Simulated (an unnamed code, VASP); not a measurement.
## GaP: VASP beside the unnamed code

```
Ga P
1.0
     5.50507    0.00000    0.00000
     0.00000   -5.50507    0.00000
     0.00000    0.00000   -5.50507
Ga P
4 4
Direct
  0.00000 0.00000 0.00000
  0.50000 0.50000 0.00000
  0.50000 0.00000 0.50000
  0.00000 0.50000 0.50000
  0.72902 0.77098 0.77098
  0.25000 0.25000 0.75000
  0.25000 0.75000 0.25000
  0.75000 0.25000 0.25000
```

Alike in both runs: task single point; functional PBE; k mesh 6 × 6 × 6; occupations gaussian, width 0.05 eV; no spin polarisation.

```csv
,VASP,unnamed code
version,VASP 6.6.1,unnamed code
potentials or method,"VASP PAW PBE potentials, release 64 (Ga_d, P), cutoff 500 eV","scalar-relativistic, plane waves, PAW"
valence electrons in the cell,72,72
```

|  | VASP | unnamed code | unnamed code less VASP |
| --- | --- | --- | --- |
| gap on the k mesh at the Fermi level (eV) | 1.29 | 1.29 | +0.001 |
| least direct gap on the mesh (eV) | 1.40 | 1.40 | +0.002 |
| pressure (GPa) | 0.2 | 0.3 | +0.11 |
| traceless stress, the component that is largest in VASP (GPa) | -0.53 | -0.54 | -0.009 |
| rms of the force components (eV/Å) | 0.412 | 0.413 | +0.0016 |

Atom by atom the forces differ by 0.002 eV/Å (rms over components).

Time and hardware:

|  | VASP | unnamed code |
| --- | --- | --- |
| wall time | not given | 23 s |
| run on | 1 core | 1 thread |
| processor | Intel Xeon 6975P-C (Granite Rapids) | Intel Xeon Platinum 8259CL (Skylake/Cascade Lake) |
| launch command | `mpirun -np 1 vasp_std > vasp.out` | `dft run input.yaml --threads 1 --pin off --max-ram 2560MiB --backend cpu --events-out ev --progress --plain --runs-dir out` |

Each time is that of a single run on a host shared with other jobs, which can slow it. A run may also have computed things that aren't shown. The unnamed code was a development build.
